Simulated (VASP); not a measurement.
# Y in VASP: single point with PBEsol

Aim: the single point of Y with PBEsol.

Everything below comes from runs of VASP 6.6.1. Logs are shortened: lines on timing, memory, paths and dates and some standing lists are left out, and cuts for length are marked.

### 1 The cell of the first run

The cell holds a sublattice, 1 atom: a = 4.880 Å, b = 4.880 Å, c = 3.980 Å, α = 90.00°, β = 90.00°, γ = 120.00°.

### 2 Single point, PBEsol

INCAR reads:

```
PREC = Accurate
ENCUT = 400
EDIFF = 1E-6
ISMEAR = 0
SIGMA = 0.1
LREAL = F
LASPH = T
NELM = 120
ALGO = Normal
ISIF = 2
LWAVE = F
LCHARG = F
GGA = PS
NBANDS = 12
GGA_COMPAT = F
```

KPOINTS reads:

```
regular mesh
0
Gamma
  9 9 8
```

POSCAR reads:

```
Y
1.0
    4.8800000000      0.0000000000      0.0000000000
   -2.4400000000      4.2262039705      0.0000000000
    0.0000000000      0.0000000000      3.9800000000
Y
1
Direct
    0.0000000000      0.0000000000      0.0000000000
```

Potentials or basis: VASP PAW PBE potentials, release 64 (Y_sv).

Run with:

```console
cat potpaw_PBE.64/Y_sv/POTCAR > POTCAR
mpirun -np 1 vasp_std > vasp.out
```

OUTCAR:

```text
PREC = Accurate
   ENCUT = 400
   EDIFF = 1E-6
   ISMEAR = 0
   LREAL = F
   LASPH = T
   NELM = 120
   ISIF = 2
   GGA = PS

 ion  position               nearest neighbor table
   1  0.000  0.000  0.000-

  LATTYP: Found a hexagonal cell.
 ALAT       =     4.8800000000
 C/A-ratio  =     0.8155737705

  Lattice vectors:

 A1 = (   4.8800000000,   0.0000000000,   0.0000000000)
 A2 = (  -2.4400000000,   4.2262039705,   0.0000000000)
 A3 = (   0.0000000000,   0.0000000000,   3.9800000000)

Analysis of symmetry for initial positions (statically):
=====================================================================
 Subroutine PRICEL returns:
 Original cell was already a primitive cell.

 Routine SETGRP: Setting up the symmetry group for a
 hexagonal supercell.

 Subroutine GETGRP returns: Found 24 space group operations
 (whereof 24 operations were pure point group operations)
 out of a pool of 24 trial point group operations.

The static configuration has the point symmetry D_6h.

Analysis of symmetry for dynamics (positions and initial velocities):
=====================================================================
 Subroutine PRICEL returns:
 Original cell was already a primitive cell.

 Routine SETGRP: Setting up the symmetry group for a
 hexagonal supercell.

 Subroutine GETGRP returns: Found 24 space group operations
 (whereof 24 operations were pure point group operations)
 out of a pool of 24 trial point group operations.

The dynamic configuration has the point symmetry D_6h.

 Subroutine INISYM returns: Found 24 space group operations
 (whereof 24 operations are pure point group operations),
 and found     1 'primitive' translations

----------------------------------------------------------------------------------------

                                     Primitive cell

  volume of cell :      82.0830

  direct lattice vectors                    reciprocal lattice vectors
     4.880000000  0.000000000  0.000000000     0.204918033  0.118309481  0.000000000
    -2.440000000  4.226203971  0.000000000     0.000000000  0.236618963  0.000000000
     0.000000000  0.000000000  3.980000000     0.000000000  0.000000000  0.251256281

  length of vectors
     4.880000000  4.880000000  3.980000000     0.236618963  0.236618963  0.251256281

  position of ions in fractional coordinates (direct lattice)
     0.000000000  0.000000000  0.000000000

  ion indices of the primitive-cell ions
   primitive index   ion index
                 1           1

----------------------------------------------------------------------------------------

 KPOINTS: regular mesh

Automatic generation of k-mesh.
 Grid dimensions read from file:
 generate k-points for:    9    9    8

 Generating k-lattice:

  Cartesian coordinates                     Fractional coordinates (reciprocal lattice)
     0.022768670  0.013145498  0.000000000     0.111111111  0.000000000  0.000000000
     0.000000000  0.026290996  0.000000000     0.000000000  0.111111111  0.000000000
     0.000000000  0.000000000  0.031407035     0.000000000  0.000000000  0.125000000

  Length of vectors
     0.026290996  0.026290996  0.031407035

  Shift w.r.t. Gamma in fractional coordinates (k-lattice)
     0.000000000  0.000000000  0.000000000

 Subroutine IBZKPT returns following result:
 ===========================================

 Found     60 irreducible k-points:

 Following reciprocal coordinates:
            Coordinates               Weight
  0.000000  0.000000  0.000000      1.000000
  0.111111 -0.000000  0.000000      6.000000
  0.222222  0.000000  0.000000      6.000000
  0.333333 -0.000000  0.000000      6.000000
  0.444444  0.000000  0.000000      6.000000
  0.111111  0.111111  0.000000      6.000000
[... 16 lines left out ...]
  0.333333  0.222222  0.125000     24.000000
  0.333333  0.333333  0.125000      4.000000
 [... further k-points ...]
   k-points           NKPTS =     60   k-points in BZ     NKDIM =     60   number of bands    NBANDS=     12
   number of dos      NEDOS =    301   number of ions     NIONS =      1
   total plane-waves  NPLWV =  28672
   dimension x,y,z NGX =    32 NGY =   32 NGZ =   28
   dimension x,y,z NGXF=    64 NGYF=   64 NGZF=   56
   ions per type =               1
   NGX,Y,Z   is equivalent  to a cutoff of  10.90, 10.90, 11.70 a.u.
   NGXF,Y,Z  is equivalent  to a cutoff of  21.80, 21.80, 23.39 a.u.
 SYSTEM =  unknown system
   PREC   = accura    normal or accurate (medium, high low for compatibility)
   ISTART =      0    job   : 0-new  1-cont  2-samecut
   ICHARG =      2    charge: 1-file 2-atom 10-const
   ISPIN  =      1    spin polarized calculation?
   LNONCOLLINEAR =      F non collinear calculations
   LSORBIT =      F    spin-orbit coupling
   LASPH  =      T    aspherical Exc in radial PAW
   ENCUT  =  400.0 eV  29.40 Ry    5.42 a.u.   7.96  7.96  6.49*2*pi/ulx,y,z
   NELM   =    120;   NELMIN=  2; NELMDL= -5     # of ELM steps
   EDIFF  = 0.1E-05   stopping-criterion for ELM
   LREAL  =      F    real-space projection
[... 7 lines left out ...]
   TEBEG  =    0.0;   TEEND  =   0.0 temperature during run
   PSTRESS=    0.0 pullay stress
   NELECT =      11.0000    total number of electrons
   NUPDOWN=      -1.0000    fix difference up-down
   EMIN   =  10.00;   EMAX   =-10.00  energy-range for DOS
   EFERMI =   0.00;   METHOD = LEGACY
   ISMEAR =     0;   SIGMA  =   0.10  broadening in eV -4-tet -1-fermi 0-gaus
   EFERMI_NEDOS =   21; number of points for ismear=-14 and -15
   IALGO  =     38    algorithm
   IMIX   =      4    mixing-type and parameters
     AMIX     =   0.40;   BMIX     =  1.00
     AMIX_MAG =   1.60;   BMIX_MAG =  1.00
  volume/ion in A,a.u.               =      82.08       553.92
  Fermi-wavevector in a.u.,A,eV,Ry     =   0.837763  1.583143  9.549210  0.701847
  Thomas-Fermi vector in A             =   1.951707
   LORBIT       =      0    0 simple, 1 ext, 2 COOP (PROOUT), +10 PAW based schemes
   GGA     = PS    functional components
   LHFCALC =     F    Hartree Fock is set to
   AEXX    =    0.0000 exact exchange contribution
   IVDW    =     0    specifies the selected vdW correction
   LEPSILON=     F    determine dielectric tensor
   LRPA    =     F    only Hartree local field effects (RPA)
 non-spin polarized calculation
 Gauss-broadening in eV      SIGMA  =   0.10
  energy-cutoff  :      400.00
  volume of cell :       82.08
 maximum number of plane-waves:      1512
 NGX is ok and might be reduce to    32

 number of electron      11.0000002 magnetization

 Free energy of the ion-electron system (eV)
  ---------------------------------------------------
  ext. energy  EPLUGINS =         0.00000000
  ---------------------------------------------------
  free energy    TOTEN  =        -4.31378548 eV

  energy without entropy =       -4.28373335  energy(sigma->0) =       -4.29875941

 E-fermi :  -0.3664     XC(G=0):  -6.4840

 val. band max:       -0.3681852063   @ k =   0.1111  -0.0000   0.5000
 cond. band min:      -0.3609322559   @ k =   0.3333   0.1111   0.1250
 fundamental gap:      0.0072529504
 Fermi energy:        -0.3663672526

 k-point     1 :       0.0000    0.0000    0.0000
  band No.  band energies     occupation
      1     -45.0978      2.00000
      2     -25.0369      2.00000
      3     -25.0369      2.00000
      4     -24.8131      2.00000
      5      -3.3552      2.00000
      6      -0.5508      1.99089
      7       0.3030      0.00000
      8       0.3030      0.00000
      9       1.6297      0.00000
     10       1.6297      0.00000
     11       5.2706      0.00000
     12       5.2706      0.00000

 k-point     2 :       0.1111   -0.0000    0.0000
  band No.  band energies     occupation
      1     -45.0978      2.00000
      2     -25.0381      2.00000
      3     -25.0372      2.00000
      4     -24.8130      2.00000
      5      -3.2437      2.00000
      6      -0.5344      1.98254
      7       0.2151      0.00000
      8       0.3799      0.00000
      9       1.5839      0.00000
     10       1.6208      0.00000
     11       4.5621      0.00000
     12       5.0183      0.00000

 k-point     3 :       0.2222    0.0000    0.0000
  band No.  band energies     occupation
      1     -45.0977      2.00000
      2     -25.0414      2.00000
      3     -25.0381      2.00000
      4     -24.8127      2.00000
      5      -2.9230      2.00000
      6      -0.4982      1.93765
      7       0.0076      0.00000
      8       0.5977      0.00000
      9       1.4756      0.00000
     10       1.5986      0.00000
     11       3.3095      0.00000
     12       4.4508      0.00000
[... 286 lines left out ...]
 k-point    23 :       0.3333    0.2222    0.1250
  band No.  band energies     occupation
      1     -45.0967      2.00000
      2     -25.0450      2.00000
      3     -25.0411      2.00000
      4     -24.8253      2.00000
      5      -1.5173      2.00000
      6      -0.4552      1.79093
      7      -0.3759      1.10771
      8       0.9730      0.00000
      9       1.1530      0.00000
     10       1.2616      0.00000
     11       1.8111      0.00000
     12       2.8681      0.00000

 k-point    24 :       0.3333    0.3333    0.1250
  band No.  band energies     occupation
      1     -45.0967      2.00000
      2     -25.0435      2.00000
      3     -25.0435      2.00000
      4     -24.8252      2.00000
      5      -1.2843      2.00000
      6      -0.4690      1.85342
      7      -0.4690      1.85342
      8       0.9958      0.00000
      9       1.0865      0.00000
     10       1.0865      0.00000
     11       2.2579      0.00000
     12       2.2579      0.00000

 [... further k-points ...]

------------------------ aborting loop because EDIFF is reached ----------------------------------------

  FORCE on cell =-STRESS in cart. coord.  units (eV):
  Direction    XX          YY          ZZ          XY          YZ          ZX
  --------------------------------------------------------------------------------------
  -------------------------------------------------------------------------------------
  Total       -2.9068077     -2.9068077     -3.2143615      0.0000000      0.0000000      0.0000000
  in kB      -56.7379372    -56.7379372    -62.7410753      0.0000000      0.0000000      0.0000000
  external PRESSURE =     -58.7389833 kB  Pullay stress =       0.0000000 kB

 VOLUME and BASIS-vectors are now :
 -----------------------------------------------------------------------------
  energy-cutoff  :      400.00
  volume of cell :       82.08
      direct lattice vectors                 reciprocal lattice vectors
     4.880000000  0.000000000  0.000000000     0.204918033  0.118309481  0.000000000
    -2.440000000  4.226203971  0.000000000     0.000000000  0.236618963  0.000000000
     0.000000000  0.000000000  3.980000000     0.000000000  0.000000000  0.251256281

 POSITION                                       TOTAL-FORCE (eV/Angst)
 -----------------------------------------------------------------------------------
      0.00000      0.00000      0.00000        -0.000000      0.000000      0.000000
 -----------------------------------------------------------------------------------
    total drift:                                0.000000      0.000000     -0.000000

  FREE ENERGIE OF THE ION-ELECTRON SYSTEM (eV)
  ---------------------------------------------------
  free  energy   TOTEN  =        -4.3137854759 eV

  energy  without entropy=       -4.2837333533  energy(sigma->0) =       -4.29875941
```

Wall time 27 s (1 thread of Intel Xeon 8481C, shared host); peak memory 0.2 GiB.

Results:

| Property | Result |
| --- | --- |
| Free energy | -4.3138 eV |
| Pressure | -5.9 GPa |
| Band gap on the k mesh | zero (an odd number of electrons rules out a gap without spin polarisation) |

Levels at points of the mesh, in eV from the Fermi level:
```tsv
k point	band 3	band 4	band 5	band 6	band 7	band 8
(0.00, 0.00, 0.00)	-24.67	-24.45	-2.99	-0.18	0.67	0.67
(0.00, 0.00, 0.50)	-24.66	-24.54	-1.12	0.07	0.85	0.85
```

Caveat: the PAW data sets were made with another functional, which shifts forces and pressure a little.
